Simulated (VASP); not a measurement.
The system is ZrCu.

```
CELL_PARAMETERS angstrom
3.25266 0.00000 0.00000
0.00000 3.25266 0.00000
0.00000 0.00000 3.25266
ATOMIC_POSITIONS crystal
Zr 0.50000 0.50000 0.50000
Cu 0.00000 0.00000 0.00000
```

| Quantity | Value |
| --- | --- |
| Program | VASP 6.6.1 |
| Task | relaxation of cell and atoms |
| Functional | LDA |
| Potentials or basis | VASP PAW LDA potentials, release 64 (Zr_sv, Cu) |
| Cutoff | 600 eV |
| k mesh | 6 × 6 × 6 |
| Occupations | fermi-dirac, width 0.1 eV |
| Spin | no spin polarisation |

At the start: pressure -6.3 GPa; volume 17.21 Å³/atom.

Q: Where does the relaxation end?

A: Over 3 steps the energy falls by 17.4 meV/atom and the volume is 16.37 Å³/atom (-4.9 %); space group Pm-3m (No. 221, to 0.1 Å) before and after.

Step by step:
| step | energy change (eV) | largest force (eV/Å) | pressure (GPa) | volume (Å³) |
| --- | --- | --- | --- | --- |
| 1 | 0.0000 | 0.0000 | -6.33 | 34.41 |
| 2 | 0.0019 | 0.0000 | 7.71 | 31.14 |
| 3 | -0.0347 | 0.0000 | -0.06 | 32.74 |

Final structure:
```
CELL_PARAMETERS angstrom
3.19911 0.00000 0.00000
0.00000 3.19911 0.00000
0.00000 0.00000 3.19911
ATOMIC_POSITIONS crystal
Zr 0.50000 0.50000 0.50000
Cu 0.00000 0.00000 0.00000
```

The LDA cell relaxation behind this (2 atoms in its input) took 44 s of wall time on one MPI rank of Intel Xeon 8481C. Launch command: `mpirun -np 1 vasp_std > vasp.out`. The host was shared, so the time is rough.
